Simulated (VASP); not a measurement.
# ZnO (P1) in VASP: relaxation of cell and atoms with PBEsol

Aim: the relaxation of cell and atoms of ZnO with PBEsol.

All numbers are computed with VASP 6.6.1; they aren't measurements. Logs are shortened: lines on timing, memory, paths and dates and some standing lists are left out, and cuts for length are marked.

### 1 The cell of the first run

The typed cell holds 8 atoms: a = 3.184 Å, b = 3.213 Å, c = 10.474 Å, α = 89.80°, β = 89.88°, γ = 120.62°.

### 2 Relaxation of cell and atoms, PBEsol

Input file INCAR:

```
SYSTEM = ZnO
PREC = Accurate
ENCUT = 600
EDIFF = 1E-7
ISMEAR = -1
SIGMA = 0.05
LREAL = .FALSE.
LASPH = .TRUE.
NELM = 60
ALGO = Normal
ISIF = 3
LWAVE = .FALSE.
LCHARG = .FALSE.
GGA = PS
IBRION = 2
NSW = 100
EDIFFG = -0.01
```

Input file KPOINTS:

```
regular mesh
0
G
  6 6 2
  0 0 0
```

Input file POSCAR:

```
ZnO
1.0
    3.1842011994     -0.0255384170      0.0032841740
   -1.6142175176      2.7781407088      0.0057046670
    0.0106705817      0.0275630205     10.4739310553
Zn O
4 4
Direct
    0.0166568184      0.0143466181      0.0027388258
    0.3412496526      0.6666833206      0.2461352503
    0.0058099724      0.0064940139      0.5103544268
    0.6391498262      0.3192413005      0.7510489542
   -0.0376644609     -0.0350835051      0.1847130383
    0.3491371177      0.6827278718      0.4459175431
   -0.0286804636      0.0172310185      0.6837641232
    0.6777287942      0.3177410169      0.9395230936
```

Potentials or basis: VASP PAW PBE potentials, release 64 (Zn, O).

Launch:

```
> cat potpaw_PBE.64/Zn/POTCAR potpaw_PBE.64/O/POTCAR > POTCAR
> mpirun -np 1 vasp_std > vasp.out
```

OUTCAR:

```text
SYSTEM = ZnO
   PREC = Accurate
   ENCUT = 600
   EDIFF = 1E-7
   ISMEAR = -1
   LREAL = .FALSE.
   LASPH = .TRUE.
   NELM = 60
   ISIF = 3
   GGA = PS
   IBRION = 2
   NSW = 100
   EDIFFG = -0.01

 ion  position               nearest neighbor table
   1  0.017  0.014  0.003-   8 1.90   5 1.91   8 1.93   8 2.04
   2  0.341  0.667  0.246-   5 1.82   5 1.99   5 2.05   6 2.09
   3  0.006  0.006  0.510-   7 1.82   6 1.92   6 1.97   6 1.98
   4  0.639  0.319  0.751-   7 1.90   7 1.97   8 1.98   7 2.05
   5  0.962  0.965  0.185-   2 1.82   1 1.91   2 1.99   2 2.05
   6  0.349  0.683  0.446-   3 1.92   3 1.97   3 1.98   2 2.09
   7  0.971  0.017  0.684-   3 1.82   4 1.90   4 1.97   4 2.05
   8  0.678  0.318  0.940-   1 1.90   1 1.93   4 1.98   1 2.04

  LATTYP: Found a triclinic cell.
 ALAT       =     5.4808121559
 B/A-ratio  =     0.5781756027
 C/A-ratio  =     2.1625824713
 COS(alpha) =     0.0000738800
 COS(beta)  =     0.2373858513
 COS(gamma) =     0.8619664109

  Lattice vectors:

 A1 = (   4.7541848812,   2.7270638748,   0.0122730150)
 A2 = (   1.5699836818,   2.7526022918,   0.0089888410)
 A3 = (   4.8090892987,  -2.7761161053,  10.4715105623)

Analysis of symmetry for initial positions (statically):
=====================================================================
 Subroutine PRICEL returns:
 Original cell was already a primitive cell.

 Routine SETGRP: Setting up the symmetry group for a
 triclinic supercell.

 Subroutine GETGRP returns: Found  1 space group operations
 (whereof  1 operations were pure point group operations)
 out of a pool of  2 trial point group operations.

The static configuration has the point symmetry C_1 .

Analysis of symmetry for dynamics (positions and initial velocities):
=====================================================================
 Subroutine PRICEL returns:
 Original cell was already a primitive cell.

 Routine SETGRP: Setting up the symmetry group for a
 triclinic supercell.

 Subroutine GETGRP returns: Found  1 space group operations
 (whereof  1 operations were pure point group operations)
 out of a pool of  2 trial point group operations.

The dynamic configuration has the point symmetry C_1 .

 Subroutine INISYM returns: Found  1 space group operations
 (whereof  1 operations are pure point group operations),
 and found     1 'primitive' translations

----------------------------------------------------------------------------------------

                                     Primitive cell

  volume of cell :      92.2215

  direct lattice vectors                    reciprocal lattice vectors
     3.184201199 -0.025538417  0.003284174     0.315521732  0.183333152 -0.000803902
    -1.614217518  2.778140709  0.005704667     0.002901471  0.361640808 -0.000954644
     0.010670582  0.027563021 10.473931055    -0.000100514 -0.000254454  0.095475909

  length of vectors
     3.184305305  3.213066531 10.473972758     0.364918696  0.361653708  0.095476301

  position of ions in fractional coordinates (direct lattice)
     0.016656818  0.014346618  0.002738826
     0.341249653  0.666683321  0.246135250
     0.005809972  0.006494014  0.510354427
     0.639149826  0.319241301  0.751048954
     0.962335539  0.964916495  0.184713038
     0.349137118  0.682727872  0.445917543
     0.971319536  0.017231018  0.683764123
     0.677728794  0.317741017  0.939523094

  ion indices of the primitive-cell ions
   primitive index   ion index
                 1           1
                 2           2
                 3           3
                 4           4
                 5           5
                 6           6
                 7           7
                 8           8

----------------------------------------------------------------------------------------

 KPOINTS: regular mesh

Automatic generation of k-mesh.
 Grid dimensions read from file:
 generate k-points for:    6    6    2

 Generating k-lattice:

  Cartesian coordinates                     Fractional coordinates (reciprocal lattice)
     0.052586955  0.030555525 -0.000133984     0.166666667  0.000000000 -0.000000000
     0.000483579  0.060273468 -0.000159107    -0.000000000  0.166666667  0.000000000
    -0.000050257 -0.000127227  0.047737954    -0.000000000  0.000000000  0.500000000

  Length of vectors
     0.060819783  0.060275618  0.047738150

  Shift w.r.t. Gamma in fractional coordinates (k-lattice)
     0.000000000  0.000000000  0.000000000

 Subroutine IBZKPT returns following result:
 ===========================================

 Found     40 irreducible k-points:

 Following reciprocal coordinates:
            Coordinates               Weight
  0.000000  0.000000  0.000000      1.000000
  0.166667 -0.000000 -0.000000      2.000000
  0.333333 -0.000000  0.000000      2.000000
  0.500000 -0.000000  0.000000      1.000000
  0.000000  0.166667  0.000000      2.000000
  0.166667  0.166667  0.000000      2.000000
[... 16 lines left out ...]
  0.333333  0.000000  0.500000      2.000000
  0.500000 -0.000000  0.500000      1.000000
 [... further k-points ...]
   k-points           NKPTS =     40   k-points in BZ     NKDIM =     40   number of bands    NBANDS=     43
   number of dos      NEDOS =    301   number of ions     NIONS =      8
   total plane-waves  NPLWV =  65856
   dimension x,y,z NGX =    28 NGY =   28 NGZ =   84
   dimension x,y,z NGXF=    56 NGYF=   56 NGZF=  168
   ions per type =               4   4
   NGX,Y,Z   is equivalent  to a cutoff of  14.62, 14.49, 13.33 a.u.
   NGXF,Y,Z  is equivalent  to a cutoff of  29.24, 28.97, 26.67 a.u.
 SYSTEM =  ZnO
   PREC   = accura    normal or accurate (medium, high low for compatibility)
   ISTART =      0    job   : 0-new  1-cont  2-samecut
   ICHARG =      2    charge: 1-file 2-atom 10-const
   ISPIN  =      1    spin polarized calculation?
   LNONCOLLINEAR =      F non collinear calculations
   LSORBIT =      F    spin-orbit coupling
   LASPH  =      T    aspherical Exc in radial PAW
   ENCUT  =  600.0 eV  44.10 Ry    6.64 a.u.   6.36  6.42 20.92*2*pi/ulx,y,z
   NELM   =     60;   NELMIN=  2; NELMDL= -5     # of ELM steps
   EDIFF  = 0.1E-06   stopping-criterion for ELM
   LREAL  =      F    real-space projection
   EDIFFG = -.1E-01   stopping-criterion for IOM
   NSW    =    100    number of steps for IOM
   IBRION =      2    ionic relax: 0-MD 1-quasi-New 2-CG
   NFREE  =      1    steps in history (QN), initial steepest desc. (CG)
   ISIF   =      3    stress and relaxation
   ISYM   =      2    0-nonsym 1-usesym 2-fastsym
   POTIM  = 0.5000    time-step for ionic-motion
   TEBEG  =    0.0;   TEEND  =   0.0 temperature during run
   PSTRESS=    0.0 pullay stress
   NELECT =      72.0000    total number of electrons
   NUPDOWN=      -1.0000    fix difference up-down
   EMIN   =  10.00;   EMAX   =-10.00  energy-range for DOS
   EFERMI =   0.00;   METHOD = LEGACY
   ISMEAR =    -1;   SIGMA  =   0.05  broadening in eV -4-tet -1-fermi 0-gaus
   EFERMI_NEDOS =   21; number of points for ismear=-14 and -15
   IALGO  =     38    algorithm
   IMIX   =      4    mixing-type and parameters
     AMIX     =   0.40;   BMIX     =  1.00
     AMIX_MAG =   1.60;   BMIX_MAG =  1.00
  volume/ion in A,a.u.               =      11.53        77.79
  Fermi-wavevector in a.u.,A,eV,Ry     =   1.507445  2.848659 30.917760  2.272391
  Thomas-Fermi vector in A             =   2.618030
   LORBIT       =      0    0 simple, 1 ext, 2 COOP (PROOUT), +10 PAW based schemes
   GGA     = PS    functional components
   LHFCALC =     F    Hartree Fock is set to
   AEXX    =    0.0000 exact exchange contribution
   IVDW    =     0    specifies the selected vdW correction
   LEPSILON=     F    determine dielectric tensor
   LRPA    =     F    only Hartree local field effects (RPA)
 conjugate gradient relaxation of ions
 non-spin polarized calculation
  energy-cutoff  :      600.00
  volume of cell :       92.22
 maximum number of plane-waves:      3107
 NGX is ok and might be reduce to    28
   NGX = 13   NGY = 13   NGZ = 41

--------------------------------------- Ionic step        1  -------------------------------------------

 number of electron      71.9999997 magnetization

 Free energy of the ion-electron system (eV)
  ---------------------------------------------------
  ext. energy  EPLUGINS =         0.00000000
  ---------------------------------------------------
  free energy    TOTEN  =       -38.32127549 eV

  energy without entropy =      -38.32080568  energy(sigma->0) =      -38.32104059

------------------------ aborting loop because EDIFF is reached ----------------------------------------

  FORCE on cell =-STRESS in cart. coord.  units (eV):
  Direction    XX          YY          ZZ          XY          YZ          ZX
  --------------------------------------------------------------------------------------
  -------------------------------------------------------------------------------------
  Total        5.5132741      0.8170413      4.0885756      1.2508962     -0.5554711     -1.1652476
  in kB       95.7828698     14.1945709     71.0313862     21.7319919     -9.6502758    -20.2440077
  external PRESSURE =      60.3362756 kB  Pullay stress =       0.0000000 kB
[... 107 lines left out ...]
  FREE ENERGIE OF THE ION-ELECTRON SYSTEM (eV)
  ---------------------------------------------------
  free  energy   TOTEN  =       -38.7244622773 eV

  energy  without entropy=      -38.7243442973  energy(sigma->0) =      -38.72440329

[... ionic steps 4 to 19 ...]

--------------------------------------- Ionic step       20  -------------------------------------------

 number of electron      72.0000006 magnetization

------------------------ aborting loop because EDIFF is reached ----------------------------------------

  FORCE on cell =-STRESS in cart. coord.  units (eV):
  Direction    XX          YY          ZZ          XY          YZ          ZX
  --------------------------------------------------------------------------------------
  -------------------------------------------------------------------------------------
  Total        0.0026904     -0.0045253     -0.0119233     -0.0007551      0.0035394     -0.0023509
  in kB        0.0455118     -0.0765521     -0.2017014     -0.0127731      0.0598740     -0.0397695
  external PRESSURE =      -0.0775806 kB  Pullay stress =       0.0000000 kB
[... 69 lines left out ...]
  energy  without entropy=      -38.7928202862  energy(sigma->0) =      -38.79285544

--------------------------------------- Ionic step       22  -------------------------------------------

 number of electron      72.0000006 magnetization

 Free energy of the ion-electron system (eV)
  ---------------------------------------------------
  ext. energy  EPLUGINS =         0.00000000
  ---------------------------------------------------
  free energy    TOTEN  =       -38.79292770 eV

  energy without entropy =      -38.79285762  energy(sigma->0) =      -38.79289266

 E-fermi :   1.4411     XC(G=0): -11.2183

 val. band max:        1.1009967722   @ k =   0.0000   0.0000   0.0000
 cond. band min:       1.7265262007   @ k =   0.0000   0.0000   0.0000
 fundamental gap:      0.6255294285
 Fermi energy:         1.4411077634

 k-point     1 :       0.0000    0.0000    0.0000
  band No.  band energies     occupation
      1     -16.9825      2.00000
      2     -16.6409      2.00000
      3     -16.6131      2.00000
      4     -16.2471      2.00000
      5      -4.9201      2.00000
      6      -4.8771      2.00000
[... 1093 lines left out ...]
     42       9.0160      0.00000
     43       9.9098      0.00000

 [... further k-points ...]

------------------------ aborting loop because EDIFF is reached ----------------------------------------

  FORCE on cell =-STRESS in cart. coord.  units (eV):
  Direction    XX          YY          ZZ          XY          YZ          ZX
  --------------------------------------------------------------------------------------
  -------------------------------------------------------------------------------------
  Total       -0.0258719      0.0057745     -0.0090153      0.0018663      0.0015251     -0.0011887
  in kB       -0.4377408      0.0977016     -0.1525350      0.0315768      0.0258039     -0.0201119
  external PRESSURE =      -0.1641914 kB  Pullay stress =       0.0000000 kB
[... 23 lines left out ...]
  FREE ENERGIE OF THE ION-ELECTRON SYSTEM (eV)
  ---------------------------------------------------
  free  energy   TOTEN  =       -38.7929277015 eV

  energy  without entropy=      -38.7928576196  energy(sigma->0) =      -38.79289266

 reached required accuracy - stopping structural energy minimisation
```

It took 24 min on 1 thread of Intel Xeon 6975P-C (Granite Rapids), shared host; peak memory 0.34 GiB.

What came out:

```yaml
Free_energy: -38.7929 eV
Relaxed_volume: 11.84 Å³/atom
Relaxed_cell: a = 3.230 Å, b = 3.228 Å, c = 10.488 Å, α = 90.00°, β = 90.00°, γ = 120.00°
Space_group_after_relaxing_to_0.05_Å: P6_3mc (No. 186)
Energy_gained_by_relaxing: 59.0 meV/atom
Ionic_steps: 22
Pressure_after_relaxing: 0.0 GPa
Largest_force_after_relaxing: 0.008 eV/Å
Band_gap_on_the_k_mesh: 0.63 eV, direct
```

Forces in eV/Å, atoms in the order of the input:
```
Zn   0.000  0.005  0.001
Zn  -0.007  0.003 -0.003
Zn   0.003 -0.002  0.000
Zn   0.001 -0.005 -0.002
O   -0.007  0.002  0.000
O    0.005  0.001  0.001
O    0.003 -0.004  0.005
O    0.002  0.001 -0.002
```

The path:
| step | energy change (eV) | largest force (eV/Å) | pressure (GPa) | volume (Å³) |
| --- | --- | --- | --- | --- |
| 1 | 0.0000 | 2.2486 | 6.03 | 92.22 |
| 2 | -0.3433 | 0.7002 | -4.63 | 98.11 |
| 3 | -0.4032 | 0.5221 | -2.26 | 96.21 |
| 4 | -0.4475 | 0.1668 | 0.33 | 94.41 |
| 5 | -0.4475 | 0.1597 | 0.35 | 94.37 |
| 6 | -0.4543 | 0.1233 | 0.11 | 94.56 |
| 7 | -0.4584 | 0.2211 | -0.31 | 94.86 |
| 8 | -0.4630 | 0.1148 | -0.11 | 94.73 |
| 9 | -0.4645 | 0.0941 | 0.10 | 94.60 |
| 10 | -0.4662 | 0.0596 | 0.03 | 94.65 |
| 11 | -0.4667 | 0.0829 | -0.02 | 94.69 |
| 12 | -0.4679 | 0.0576 | -0.01 | 94.69 |
| 13 | -0.4690 | 0.0744 | -0.01 | 94.71 |
| 14 | -0.4700 | 0.0529 | -0.02 | 94.70 |
| 15 | -0.4708 | 0.0493 | 0.00 | 94.70 |
| 16 | -0.4712 | 0.0340 | 0.00 | 94.70 |
| 17 | -0.4713 | 0.0390 | -0.01 | 94.70 |
| 18 | -0.4715 | 0.0227 | 0.01 | 94.69 |
| 19 | -0.4715 | 0.0195 | 0.02 | 94.69 |
| 20 | -0.4716 | 0.0149 | -0.01 | 94.71 |
| 21 | -0.4716 | 0.0157 | -0.02 | 94.72 |
| 22 | -0.4717 | 0.0076 | -0.02 | 94.69 |

Final structure:
```cif
data_structure
_symmetry_space_group_name_H-M 'P 1'
_symmetry_Int_Tables_number 1
_cell_length_a 3.2295
_cell_length_b 3.2280
_cell_length_c 10.4884
_cell_angle_alpha 90.005
_cell_angle_beta 89.999
_cell_angle_gamma 119.997
_cell_volume 94.69
loop_
_atom_site_label
_atom_site_type_symbol
_atom_site_fract_x
_atom_site_fract_y
_atom_site_fract_z
_atom_site_occupancy
Zn1 Zn 0.99481 0.99734 0.00126 1
Zn2 Zn 0.33099 0.66394 0.25142 1
Zn3 Zn 0.99449 0.99935 0.50123 1
Zn4 Zn 0.66147 0.33409 0.75141 1
O1 O 0.99738 0.99720 0.18985 1
O2 O 0.32798 0.66607 0.43961 1
O3 O 0.99491 0.00075 0.68980 1
O4 O 0.66134 0.33065 0.93963 1
```

Levels at points of the mesh, in eV from the valence-band top:
| k point | band 32 | band 33 | band 34 | band 35 | band 36 | band 37 | band 38 | band 39 | band 40 | band 41 |
| --- | --- | --- | --- | --- | --- | --- | --- | --- | --- | --- |
| (0.00, 0.00, 0.00) | -0.39 | -0.39 | -0.04 | 0.00 | 0.00 | 0.63 | 3.21 | 3.37 | 5.26 | 7.95 |
| (0.50, 0.00, 0.00) | -1.53 | -1.50 | -1.43 | -0.98 | -0.84 | 5.22 | 5.32 | 6.10 | 6.40 | 7.67 |
| (0.00, 0.50, 0.00) | -1.53 | -1.51 | -1.43 | -0.98 | -0.84 | 5.22 | 5.32 | 6.10 | 6.40 | 7.67 |
| (0.50, 0.50, 0.00) | -1.53 | -1.50 | -1.42 | -0.98 | -0.84 | 5.21 | 5.32 | 6.10 | 6.39 | 7.68 |
| (0.00, 0.00, 0.50) | -0.69 | -0.12 | -0.12 | -0.12 | -0.12 | 1.77 | 1.77 | 4.64 | 4.64 | 8.54 |
| (0.50, 0.00, 0.50) | -2.04 | -1.25 | -1.25 | -1.03 | -1.03 | 5.58 | 5.59 | 5.89 | 5.90 | 7.90 |
| (0.00, 0.50, 0.50) | -2.05 | -1.25 | -1.25 | -1.03 | -1.03 | 5.58 | 5.59 | 5.89 | 5.90 | 7.90 |
| (0.50, 0.50, 0.50) | -2.05 | -1.24 | -1.24 | -1.03 | -1.03 | 5.58 | 5.58 | 5.89 | 5.89 | 7.92 |

Caveat: the PAW data sets were made with another functional, which shifts forces and pressure a little.
